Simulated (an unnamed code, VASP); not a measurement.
Two plane-wave programs on CrTeS

```
CELL_PARAMETERS angstrom
3.32243 0.00000 0.00000
-1.66122 2.87731 0.00000
0.00000 0.00000 30.08207
ATOMIC_POSITIONS crystal
Cr 0.00000 0.00000 0.30628
S 0.33333 0.66667 0.34681
Te 0.66667 0.33333 0.24446
```

Alike in both runs: task single point; functional r2SCAN; k mesh 6 × 6 × 1; occupations methfessel-paxton of order 1, width 0.2 eV; no spin polarisation.

|  | VASP | unnamed code |
| --- | --- | --- |
| version | VASP 6.6.1 | unnamed code |
| potentials or method | VASP PAW PBE potentials, release 64 (Cr_pv, S, Te) | plane waves |
| plane-wave cutoff (eV) | 440 | 500 |
| valence electrons in the cell | 24 | 36 |

The unnamed code gave:

- rms of the force components (eV/Å): 0.053

Problem. Which values does VASP return?

Solution. rms of the force components (eV/Å): 0.052.

VASP's potentials were made for PBE, not for r2SCAN. Atom by atom the forces differ by 0.003 eV/Å (rms over components). VASP's potentials hold 24 valence electrons a cell and the unnamed code's 36, so a difference there can come from the potentials and not from the codes.

The k mesh is coarse, so the values compare programs but aren't converged. Spin-orbit coupling is off throughout.

How long it took:

- unnamed code: 8.3 s of wall time on 4 threads of an Arm Neoverse N1, started by `dft run input.yaml --threads 4 --pin off --max-ram 4608MiB --backend cpu --events-out ev --progress --plain --runs-dir out`.

Each time is that of a single run on a shared host, so it is rough. A time includes anything else that the run computed. The unnamed code was a development build. These times show the scale of the cost.
